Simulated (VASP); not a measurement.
# V2Si in VASP: notebook, part 2 of 2

VASP 6.6.1. Earlier steps stand in the parts before.

## Step 4: Single point, PBE, collinear spin, ferromagnetic start

This run uses another cell than the first one, of 15.31 Å³/atom.

The input, INCAR:

```
SYSTEM = V2Si
  PREC = Accurate
  ENCUT = 520
  EDIFF = 1E-6
  ISMEAR = 0
  SIGMA = 0.1
  LREAL = .False.
  LASPH = .True.
  NELM = 150
  ALGO = Fast
  ISIF = 2
  LWAVE = .False.
  LCHARG = .False.
  ISPIN = 2
  MAGMOM = -0.16 -0.16 0
  LORBIT = 11
  LMAXMIX = 4
  GGA = PE
  NBANDS = 26
```

The input, KPOINTS:

```
Automatic mesh
0
Gamma
  14 14 14
  0 0 0
```

The input, POSCAR:

```
V2Si
1.0
    0.0000000000      2.8421550113      2.8421550113
    2.8421550113      0.0000000000      2.8421550113
    2.8421550113      2.8421550113      0.0000000000
V Si
2 1
Direct
    0.2500000000      0.2500000000      0.2500000000
    0.7500000000      0.7500000000      0.7500000000
    0.0000000000      0.0000000000      0.0000000000
```

Potentials or basis: VASP PAW PBE potentials, release 64 (V_sv, Si).

On the command line:

```console
$ cat potpaw_PBE.64/V_sv/POTCAR potpaw_PBE.64/Si/POTCAR > POTCAR
$ mpirun -np 1 vasp_std > vasp.out
```

OUTCAR:

```text
SYSTEM = V2Si
   PREC = Accurate
   ENCUT = 520
   EDIFF = 1E-6
   ISMEAR = 0
   LREAL = .False.
   LASPH = .True.
   NELM = 150
   ISIF = 2
   ISPIN = 2
   LORBIT = 11
   GGA = PE

 ion  position               nearest neighbor table
   1  0.250  0.250  0.250-   3 2.46   3 2.46   3 2.46   3 2.46   2 2.84   2 2.84   2 2.84   2 2.84
                             2 2.84   2 2.84
   2  0.750  0.750  0.750-   3 2.46   3 2.46   3 2.46   3 2.46   1 2.84   1 2.84   1 2.84   1 2.84
                             1 2.84   1 2.84
   3  0.000  0.000  0.000-   2 2.46   2 2.46   1 2.46   1 2.46   2 2.46   1 2.46   2 2.46   1 2.46

  LATTYP: Found a face centered cubic cell.
 ALAT       =     5.6843100226

  Lattice vectors:

 A1 = (   0.0000000000,   2.8421550113,   2.8421550113)
 A2 = (   2.8421550113,   0.0000000000,   2.8421550113)
 A3 = (   2.8421550113,   2.8421550113,   0.0000000000)

Analysis of symmetry for initial positions (statically):
=====================================================================
 Subroutine PRICEL returns:
 Original cell was already a primitive cell.

 Routine SETGRP: Setting up the symmetry group for a
 face centered cubic supercell.

 Subroutine GETGRP returns: Found 48 space group operations
 (whereof 48 operations were pure point group operations)
 out of a pool of 48 trial point group operations.

The static configuration has the point symmetry O_h .

Analysis of symmetry for dynamics (positions and initial velocities):
=====================================================================
 Subroutine PRICEL returns:
 Original cell was already a primitive cell.

 Routine SETGRP: Setting up the symmetry group for a
 face centered cubic supercell.

 Subroutine GETGRP returns: Found 48 space group operations
 (whereof 48 operations were pure point group operations)
 out of a pool of 48 trial point group operations.

The dynamic configuration has the point symmetry O_h .

Analysis of structural, dynamic, and magnetic symmetry:
=====================================================================
 Subroutine PRICEL returns:
 Original cell was already a primitive cell.
[... 161 lines left out ...]

 E-fermi :   8.5823     XC(G=0): -11.6040

 val. band max:        8.5801588087   @ k =   0.2857   0.2143   0.0000
 cond. band min:       8.5955569065   @ k =   0.3571   0.2143   0.0714
 fundamental gap:      0.0153980979
 Fermi energy:         8.5823266545

 spin component 1

 k-point     1 :       0.0000    0.0000    0.0000
  band No.  band energies     occupation
      1     -55.7293      1.00000
      2     -55.6398      1.00000
      3     -29.6475      1.00000
      4     -29.6475      1.00000
      5     -29.6475      1.00000
      6     -29.4370      1.00000
[... 685 lines left out ...]
     25      16.5970      0.00000
     26      16.7960      0.00000

 [... further k-points ...]

 spin component 2

 k-point     1 :       0.0000    0.0000    0.0000
  band No.  band energies     occupation
      1     -55.7293      1.00000
      2     -55.6398      1.00000
      3     -29.6475      1.00000
      4     -29.6475      1.00000
      5     -29.6475      1.00000
      6     -29.4371      1.00000
[... 685 lines left out ...]
     25      16.5970      0.00000
     26      16.7960      0.00000

 [... further k-points ...]

------------------------ aborting loop because EDIFF is reached ----------------------------------------

  FORCE on cell =-STRESS in cart. coord.  units (eV):
  Direction    XX          YY          ZZ          XY          YZ          ZX
  --------------------------------------------------------------------------------------
  -------------------------------------------------------------------------------------
  Total        0.0428366      0.0428366      0.0428366      0.0000000      0.0000000     -0.0000000
  in kB        1.4946930      1.4946930      1.4946930      0.0000000      0.0000000     -0.0000000
  external PRESSURE =       1.4946930 kB  Pullay stress =       0.0000000 kB

 VOLUME and BASIS-vectors are now :
 -----------------------------------------------------------------------------
  energy-cutoff  :      520.00
  volume of cell :       45.92
      direct lattice vectors                 reciprocal lattice vectors
     0.000000000  2.842155011  2.842155011    -0.175922847  0.175922847  0.175922847
     2.842155011  0.000000000  2.842155011     0.175922847 -0.175922847  0.175922847
     2.842155011  2.842155011  0.000000000     0.175922847  0.175922847 -0.175922847

 POSITION                                       TOTAL-FORCE (eV/Angst)
 -----------------------------------------------------------------------------------
      1.42108      1.42108      1.42108        -0.000000     -0.000000     -0.000000
      4.26323      4.26323      4.26323         0.000000      0.000000      0.000000
      0.00000      0.00000      0.00000         0.000000      0.000000      0.000000
 -----------------------------------------------------------------------------------
    total drift:                               -0.000000      0.000000      0.000000

  FREE ENERGIE OF THE ION-ELECTRON SYSTEM (eV)
  ---------------------------------------------------
  free  energy   TOTEN  =       -23.2940019447 eV

  energy  without entropy=      -23.2769567866  energy(sigma->0) =      -23.28547937

 total charge

# of ion       s       p       d       tot
------------------------------------------
    1        2.271   6.194   3.071  11.537
    2        2.271   6.194   3.071  11.537
    3        0.769   1.049   0.000   1.818
--------------------------------------------------
tot          5.311  13.438   6.142  24.892

 magnetization (x)

# of ion       s       p       d       tot
------------------------------------------
    1       -0.000   0.000  -0.000  -0.000
    2       -0.000   0.000  -0.000  -0.000
    3        0.000   0.000   0.000   0.000
--------------------------------------------------
tot         -0.000   0.000  -0.000  -0.000
```

stdout:

```text
POSCAR found type information on POSCAR V Si
 POSCAR found :  2 types and       3 ions
 scaLAPACK will be used
 LDA part: xc-table for (Slater+PW92), standard interpolation
 POSCAR, INCAR and KPOINTS ok, starting setup
 FFT: planning ... GRIDC
 FFT: planning ... GRID_SOFT
 FFT: planning ... GRID
 WAVECAR not read
 entering main loop
```

Run time: 4.3 min. Hardware: 1 thread of Intel Xeon 8581C, shared host; peak memory 0.31 GiB.

Results:

| Property | Result |
| --- | --- |
| Free energy | -23.2940 eV |
| Pressure | 0.1 GPa |
| Band gap on the k mesh | zero (filled and empty bands overlap) |
| Net moment | 0.00 μB per cell |
| Valence electrons inside the program's atomic spheres | V 11.54; Si 1.82 |

Levels at points of the mesh, in eV from the Fermi level:
Spin up:
```csv
k point,band 11,band 12,band 13,band 14,band 15,band 16,band 17,band 18,band 19,band 20
"(0.00, 0.00, 0.00)",-3.43,-3.43,-2.00,-2.00,1.47,1.47,1.47,2.54,2.54,4.29
"(0.50, 0.00, 0.00)",-2.62,-2.62,-0.74,-0.74,0.13,0.13,0.15,0.29,0.29,0.47
"(0.50, 0.50, 0.00)",-2.29,-1.79,-1.79,-1.55,-1.25,0.40,0.40,1.05,1.05,1.72
```
Spin down:
```tsv
k point	band 12	band 13	band 14	band 15	band 16	band 17	band 18	band 19
(0.00, 0.00, 0.00)	-3.43	-2.00	-2.00	1.47	1.47	1.47	2.54	2.54
(0.50, 0.00, 0.00)	-2.62	-0.74	-0.74	0.13	0.13	0.15	0.29	0.29
(0.50, 0.50, 0.00)	-1.79	-1.79	-1.55	-1.25	0.40	0.40	1.05	1.05
```

## Step 5: Summary

```tsv
task	spin	cell	k mesh	cutoff (eV)	smearing	gap on the mesh (eV)	pressure (GPa)	moment (μB)
relaxation of cell and atoms	collinear, ferromagnetic start	relaxed from a = 3.774 Å, angles 60.0°, 3 atoms, atomic positions A	6 × 6 × 6	600	gaussian 0.1 eV	none	-0.3	0.00
single point	off	a = 4.022, b = 4.070, c = 6.898 Å, angles 72.9, 73.6, 59.7°, 6 atoms, atomic positions B	6 × 6 × 6	520	gaussian 0.2 eV	none	0.1	-
single point	collinear, ferromagnetic start	a = 4.019 Å, angles 60.0°, 3 atoms, atomic positions A	14 × 14 × 14	520	gaussian 0.1 eV	none	0.1	0.00
```

Alike in all rows: level PBE; potentials or basis VASP PAW PBE potentials, release 64 (V_sv, Si).

Caveats: the volume moved by over 15 % at a fixed basis, so the end points are rough (at least some runs); the moments typed at the start vanished in this run (at least some runs).

Total energies depend on the potentials used, so only differences within one code and one set of settings carry meaning.

The gap in the log of VASP goes by the Fermi energy; the results here count the filled bands.